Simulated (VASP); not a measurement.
# MoS2 in VASP: settings compared, part 2 of 2

VASP 6.6.1. Earlier steps stand in the parts before.

### 3 Single point, PBE, non-collinear spin, zero start, spin-orbit coupling

File INCAR:

```
ALGO = Normal
DIPOL = 0.5 0.5 0.294
EDIFF = 1E-7
ENCUT = 520
GGA = PE
GGA_COMPAT = False
IDIPOL = 3
ISIF = 2
ISMEAR = 0
LASPH = True
LCHARG = False
LDIPOL = True
LMAXMIX = 4
LORBIT = 11
LORBMOM = True
LREAL = False
LSORBIT = True
LWAVE = False
MAGMOM = 0 0 0 0 0 0 0 0 0
NBANDS = 39
NELM = 150
PREC = Accurate
SIGMA = 0.01
```

File KPOINTS:

```
k-points
0
Gamma
  12 12 1
```

File POSCAR:

```
MoS2
1.0
    3.1838719043      0.0000000000      0.0000000000
   -1.5919359521      2.7573139516      0.0000000000
    0.0000000000      0.0000000000     30.5725179208
Mo S
1 2
Direct
    0.3333333333      0.6666666667      0.2943820337
    0.6666666667      0.3333333333      0.3451609394
    0.6666666667      0.3333333333      0.2436031280
```

Potentials or basis: VASP PAW PBE potentials, release 64 (Mo_sv, S).

Run with:

```bash
> cat potpaw_PBE.64/Mo_sv/POTCAR potpaw_PBE.64/S/POTCAR > POTCAR
> mpirun -np 1 vasp_ncl > vasp.out
```

OUTCAR:

```text
EDIFF = 1E-7
   ENCUT = 520
   GGA = PE
   ISIF = 2
   ISMEAR = 0
   LASPH = True
   LORBIT = 11
   LREAL = False
   LSORBIT = True
   NELM = 150
   PREC = Accurate

 ion  position               nearest neighbor table
   1  0.333  0.667  0.294-   2 2.41   3 2.41   2 2.41   3 2.41   2 2.41   3 2.41
   2  0.667  0.333  0.345-   1 2.41   1 2.41   1 2.41
   3  0.667  0.333  0.244-   1 2.41   1 2.41   1 2.41

  LATTYP: Found a hexagonal cell.
 ALAT       =     3.1838719043
 C/A-ratio  =     9.6023077686

  Lattice vectors:

 A1 = (   3.1838719043,   0.0000000000,   0.0000000000)
 A2 = (  -1.5919359521,   2.7573139516,   0.0000000000)
 A3 = (   0.0000000000,   0.0000000000,  30.5725179208)

Analysis of symmetry for initial positions (statically):
=====================================================================
 Subroutine PRICEL returns:
 Original cell was already a primitive cell.

 Routine SETGRP: Setting up the symmetry group for a
 hexagonal supercell.

 Subroutine GETGRP returns: Found 12 space group operations
 (whereof  6 operations were pure point group operations)
 out of a pool of 24 trial point group operations.

The static configuration has the point symmetry C_3v.
 The point group associated with its full space group is D_3h.

Analysis of symmetry for dynamics (positions and initial velocities):
=====================================================================
 Subroutine PRICEL returns:
 Original cell was already a primitive cell.

 Routine SETGRP: Setting up the symmetry group for a
 hexagonal supercell.

 Subroutine GETGRP returns: Found 12 space group operations
 (whereof  6 operations were pure point group operations)
 out of a pool of 24 trial point group operations.

The dynamic configuration has the point symmetry C_3v.
 The point group associated with its full space group is D_3h.

Analysis of structural, dynamic, and magnetic symmetry:
=====================================================================
 Subroutine PRICEL returns:
 Original cell was already a primitive cell.

 Routine SETGRP: Setting up the symmetry group for a
 hexagonal supercell.

 Subroutine GETGRP returns: Found 12 space group operations
 (whereof  6 operations were pure point group operations)
 out of a pool of 24 trial point group operations.

The overall configuration has the point symmetry C_3v.
 The point group associated with its full space group is D_3h.

 Subroutine INISYM returns: Found 12 space group operations
 (whereof  6 operations are pure point group operations),
 and found     1 'primitive' translations

----------------------------------------------------------------------------------------

                                     Primitive cell

  volume of cell :     268.3941

  direct lattice vectors                    reciprocal lattice vectors
     3.183871904  0.000000000  0.000000000     0.314082988  0.181335897  0.000000000
    -1.591935952  2.757313952  0.000000000     0.000000000  0.362671795  0.000000000
     0.000000000  0.000000000 30.572517921     0.000000000  0.000000000  0.032709115

  length of vectors
[... 1142 lines left out ...]
  --------------------------------------------------------------------------------------
  -------------------------------------------------------------------------------------
  Total        0.2027246      0.2027246      0.5597513      0.0000000     -0.0000000      0.0000000
  in kB        1.2101632      1.2101632      3.3414323      0.0000000     -0.0000000      0.0000000
  external PRESSURE =       1.9205863 kB  Pullay stress =       0.0000000 kB

 VOLUME and BASIS-vectors are now :
 -----------------------------------------------------------------------------
  energy-cutoff  :      520.00
  volume of cell :      268.39
      direct lattice vectors                 reciprocal lattice vectors
     3.183871904  0.000000000  0.000000000     0.314082988  0.181335897  0.000000000
    -1.591935952  2.757313952  0.000000000     0.000000000  0.362671795  0.000000000
     0.000000000  0.000000000 30.572517921     0.000000000  0.000000000  0.032709115

 POSITION                                       TOTAL-FORCE (eV/Angst)
 -----------------------------------------------------------------------------------
     -0.00000      1.83821      9.00000         0.000000      0.000000      0.000000
      1.59194      0.91910     10.55244        -0.000000     -0.000000      0.187796
      1.59194      0.91910      7.44756        -0.000000     -0.000000     -0.187796
 -----------------------------------------------------------------------------------
    total drift:                                0.000000     -0.000000      0.000040

  FREE ENERGIE OF THE ION-ELECTRON SYSTEM (eV)
  ---------------------------------------------------
  free  energy   TOTEN  =       -21.9492474594 eV

  energy  without entropy=      -21.9492474594  energy(sigma->0) =      -21.94924746

 vacuum level on the upper side and lower side of the slab         2.545         2.545

 orbital moment (x)

 # of ion     p       d       tot
 ----------------------------------------
  1         0.000   0.000   0.000
  2        -0.000   0.000  -0.000
  3         0.000   0.000   0.000
 ----------------------------------------
            0.000   0.000   0.000

 orbital moment (y)

 # of ion     p       d       tot
 ----------------------------------------
  1         0.000  -0.000  -0.000
  2        -0.000   0.000  -0.000
  3         0.000   0.000   0.000
 ----------------------------------------
            0.000  -0.000   0.000

 orbital moment (z)

 # of ion     p       d       tot
 ----------------------------------------
  1         0.000   0.000   0.000
  2         0.000   0.000   0.000
  3         0.000   0.000   0.000
 ----------------------------------------
            0.000   0.000   0.000

 Spin-Orbit-Coupling matrix elements

 Ion:    1  E_soc:     -0.1918999
 l=   1
     0.0000000    -0.0294133    -0.0294448
    -0.0294133     0.0000000    -0.0294133
    -0.0294448    -0.0294133     0.0000000
 l=   2
     0.0000000    -0.0004816     0.0000000    -0.0004816    -0.0021655
    -0.0004816     0.0000000    -0.0015897    -0.0004072    -0.0004816
     0.0000000    -0.0015897     0.0000000    -0.0015897     0.0000000
    -0.0004816    -0.0004072    -0.0015897     0.0000000    -0.0004816
    -0.0021655    -0.0004816     0.0000000    -0.0004816     0.0000000
 l=   3
     0.0000000     0.0000000     0.0000000     0.0000000     0.0000000     0.0000000     0.0000000
     0.0000000     0.0000000     0.0000000     0.0000000     0.0000000     0.0000000     0.0000000
     0.0000000     0.0000000     0.0000000     0.0000000     0.0000000     0.0000000     0.0000000
     0.0000000     0.0000000     0.0000000     0.0000000     0.0000000     0.0000000     0.0000000
[... 29 lines left out ...]
 l=   2
     0.0000000     0.0000000     0.0000000     0.0000000     0.0000000
     0.0000000     0.0000000     0.0000000     0.0000000     0.0000000
     0.0000000     0.0000000     0.0000000     0.0000000     0.0000000
     0.0000000     0.0000000     0.0000000     0.0000000     0.0000000
     0.0000000     0.0000000     0.0000000     0.0000000     0.0000000
 l=   3
     0.0000000     0.0000000     0.0000000     0.0000000     0.0000000     0.0000000     0.0000000
     0.0000000     0.0000000     0.0000000     0.0000000     0.0000000     0.0000000     0.0000000
     0.0000000     0.0000000     0.0000000     0.0000000     0.0000000     0.0000000     0.0000000
     0.0000000     0.0000000     0.0000000     0.0000000     0.0000000     0.0000000     0.0000000
     0.0000000     0.0000000     0.0000000     0.0000000     0.0000000     0.0000000     0.0000000
     0.0000000     0.0000000     0.0000000     0.0000000     0.0000000     0.0000000     0.0000000
     0.0000000     0.0000000     0.0000000     0.0000000     0.0000000     0.0000000     0.0000000

 total charge

# of ion       s       p       d       tot
------------------------------------------
    1        2.290   6.221   3.941  12.453
    2        1.363   2.342   0.000   3.704
    3        1.363   2.342   0.000   3.704
--------------------------------------------------
tot          5.016  10.905   3.941  19.862

 magnetization (x)

# of ion       s       p       d       tot
------------------------------------------
    1        0.000   0.000   0.000   0.000
    2        0.000   0.000   0.000   0.000
    3       -0.000  -0.000   0.000  -0.000
--------------------------------------------------
tot          0.000  -0.000   0.000  -0.000

 magnetization (y)

# of ion       s       p       d       tot
------------------------------------------
    1        0.000   0.000   0.000   0.000
    2        0.000   0.000   0.000   0.000
    3       -0.000   0.000   0.000  -0.000
--------------------------------------------------
tot         -0.000   0.000   0.000  -0.000

 magnetization (z)

# of ion       s       p       d       tot
------------------------------------------
    1       -0.000  -0.000   0.000  -0.000
    2        0.000  -0.000   0.000  -0.000
    3        0.000  -0.000   0.000  -0.000
--------------------------------------------------
tot          0.000  -0.000   0.000  -0.000
```

stdout:

```text
POSCAR found type information on POSCAR MoS
 POSCAR found :  2 types and       3 ions
 scaLAPACK will be used
 LDA part: xc-table for (Slater+PW92), standard interpolation
 POSCAR, INCAR and KPOINTS ok, starting setup
 FFT: planning ... GRIDC
 FFT: planning ... GRID_SOFT
 FFT: planning ... GRID
 WAVECAR not read
 entering main loop
```

It took 13 min on 1 thread of Intel Xeon Platinum 8488C (Sapphire Rapids), shared host; peak memory 1.1 GiB.

What came out:

| Quantity | Value |
| --- | --- |
| Free energy | -21.9492 eV |
| Largest force | 0.188 eV/Å |
| Net moment | 0.00 μB per cell |
| Valence electrons inside the program's atomic spheres | Mo 12.45; S 3.70 |

Forces in eV/Å, atoms in the order of the input:
```
Mo   0.000  0.000  0.000
S    0.000  0.000  0.188
S    0.000  0.000 -0.188
```

Moments on the atoms (μB; x, y, z):
```
Mo  0.00 0.00 0.00
S   0.00 0.00 0.00
S   0.00 0.00 0.00
```

### 4 Single point, PBE0

POSCAR is that of step 3.

File INCAR.step1:

```
  ALGO = Normal
  DIPOL = 0.5 0.5 0.294
  EDIFF = 1E-5
  ENCUT = 520
  GGA = PE
  IDIPOL = 3
  ISIF = 2
  ISMEAR = 0
  LASPH = T
  LDIPOL = T
  LREAL = F
  LWAVE = T
  NBANDS = 20
  NELM = 80
  PREC = Accurate
  SIGMA = 0.01
```

File INCAR.step2:

```
  AEXX = 0.25
  ALGO = Normal
  DIPOL = 0.5 0.5 0.294
  EDIFF = 1E-6
  ENCUT = 520
  GGA = PE
  IDIPOL = 3
  ISIF = 2
  ISMEAR = 0
  ISTART = 1
  LASPH = T
  LCHARG = T
  LDIPOL = T
  LELF = T
  LHFCALC = T
  LREAL = F
  LVACPOTAV = T
  LVHAR = T
  LWAVE = F
  NBANDS = 20
  NELM = 80
  PREC = Accurate
  PRECFOCK = Normal
  SIGMA = 0.01
```

File KPOINTS:

```
k-points
0
Gamma
  6 6 1
```

Run with:

```bash
> cat potpaw_PBE.64/Mo_sv/POTCAR potpaw_PBE.64/S/POTCAR > POTCAR
> cp INCAR.step1 INCAR
> mpirun -np 1 vasp_std > vasp.out
> cp INCAR.step2 INCAR
> mpirun -np 1 vasp_std > vasp.out
```

Wall time 54 min (1 thread of Intel Xeon 8259CL, shared host); peak memory 0.42 GiB.

The run converged. Its results:

| Quantity | Value |
| --- | --- |
| Free energy | -28.4108 eV |
| Largest force | 0.334 eV/Å |
| Band gap on the k mesh | 2.81 eV |

Forces in eV/Å, atoms in the order of the input:
```
Mo   0.000  0.000  0.000
S    0.000  0.000 -0.334
S    0.000  0.000  0.334
```

Levels at points of the mesh, in eV from the valence-band top:
```tsv
k point	band 11	band 12	band 13	band 14	band 15	band 16
(0.00, 0.00, 0.00)	-1.74	-1.74	-0.01	4.23	4.23	4.51
(0.50, 0.00, 0.00)	-2.24	-1.23	-0.80	3.61	4.20	5.51
```

Caveat: the PAW data sets were made with another functional, which shifts forces and pressure a little.

### 5 Overview

```tsv
task	level	potentials or basis	spin	cell	k mesh	cutoff (eV)	smearing	grid for exact exchange (PRECFOCK)	share of exact exchange	gap on the mesh (eV)	largest force (eV/Å)
relaxation of cell and atoms	LDA	VASP PAW LDA potentials, release 64 (Mo_sv, S)	off	relaxed from a = 3.185, b = 3.185, c = 30.573 Å, angles 90.0, 90.0, 120.0°, 3 atoms, atomic positions A	12 × 12 × 1	500	fermi-dirac 0.02 eV	-	-	1.87	-
single point	PBE	VASP PAW PBE potentials, release 64 (Mo_sv, S)	non-collinear, zero start, SOC	a = 3.184, b = 3.184, c = 30.573 Å, angles 90.0, 90.0, 120.0°, 3 atoms, atomic positions B	12 × 12 × 1	520	gaussian 0.01 eV	-	-	-	0.19
single point	PBE0	VASP PAW PBE potentials, release 64 (Mo_sv, S)	off	a = 3.184, b = 3.184, c = 30.573 Å, angles 90.0, 90.0, 120.0°, 3 atoms, atomic positions B	6 × 6 × 1	520	gaussian 0.01 eV	Normal	0.25	2.81	0.33
```

Caveats: the PAW data sets were made with another functional, which shifts forces and pressure a little (at least some runs).

Total energies depend on the potentials used, so only differences within one code and one set of settings carry meaning.
